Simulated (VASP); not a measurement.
Wanted: the native input for a VASP 6.6.1 run.

| Quantity | Value |
| --- | --- |
| Task | single point |
| Functional | PBE |
| Dispersion | D3(BJ) |
| Potentials or basis | VASP PAW PBE potentials, release 64 (S, Zr_sv, H) |
| Cutoff | 400 eV |
| k mesh | 6 × 6 × 1 |
| Occupations | gaussian, width 0.05 eV |
| Spin | no spin polarisation |
| Dipole correction | yes |
| Further INCAR settings | ALGO = Normal; EDIFF = 1e-06; NBANDS = 62; NELMDL = -8 |

The structure of Zr2HS4 lies in POSCAR:

```
Zr2HS4
1.0
    7.2976778227      0.0000000000      0.0000000000
   -3.6488389114      6.3199743831      0.0000000000
    0.0000000000      0.0000000000     20.9171506047
S Zr H
8 4 2
Direct
    0.3333333333      0.1666666667      0.1912306354
    0.3333333333      0.6666666667      0.1912306354
    0.8333333333      0.1666666667      0.1912306354
    0.8333333333      0.6666666667      0.1912306354
    0.1666666667      0.3333333333      0.3306927762
    0.1666666667      0.8333333333      0.3306927762
    0.6666666667      0.3333333333      0.3306927762
    0.6666666667      0.8333333333      0.3306927762
    0.0000000000      0.0000000000      0.2609617058
    0.0000000000      0.5000000000      0.2609617058
    0.5000000000      0.0000000000      0.2609617058
    0.5000000000      0.5000000000      0.2609617058
    0.3282564982      0.6565129964      0.3981015752
    0.5050768351      1.0101536703      0.3981015752
```

These files were run (other wordings do the same):

INCAR

```
SYSTEM = Zr2HS4
PREC = Accurate ; ENCUT = 400
EDIFF = 1E-6 ; ISMEAR = 0
SIGMA = 0.05 ; LREAL = .FALSE.
LASPH = .TRUE. ; NELM = 120
ALGO = Normal ; ISIF = 2
LWAVE = .FALSE. ; LCHARG = .FALSE.
LDIPOL = .TRUE. ; IDIPOL = 3
DIPOL = 0.5 0.5 0.281 ; GGA = PE
IVDW = 12 ; NBANDS = 62
GGA_COMPAT = .FALSE. ; NELMDL = -8
```

KPOINTS

```
regular mesh
0
G
  6 6 1
  0 0 0
```

Potentials or basis: VASP PAW PBE potentials, release 64 (S, Zr_sv, H).

The run is started by

```console
$ cat potpaw_PBE.64/S/POTCAR potpaw_PBE.64/Zr_sv/POTCAR potpaw_PBE.64/H/POTCAR > POTCAR
$ mpirun -np 1 vasp_std > vasp.out
```

It gave:

```yaml
Largest_force: 1.124 eV/Å
Band_gap_on_the_k_mesh: 0.26 eV (least direct gap 0.29 eV)
Dispersion_energy_per_atom: -0.226 eV
```

It took 26 min on 1 thread of Oxide Virtual Turin-like Processor, on a shared host, peak memory 0.84 GiB.
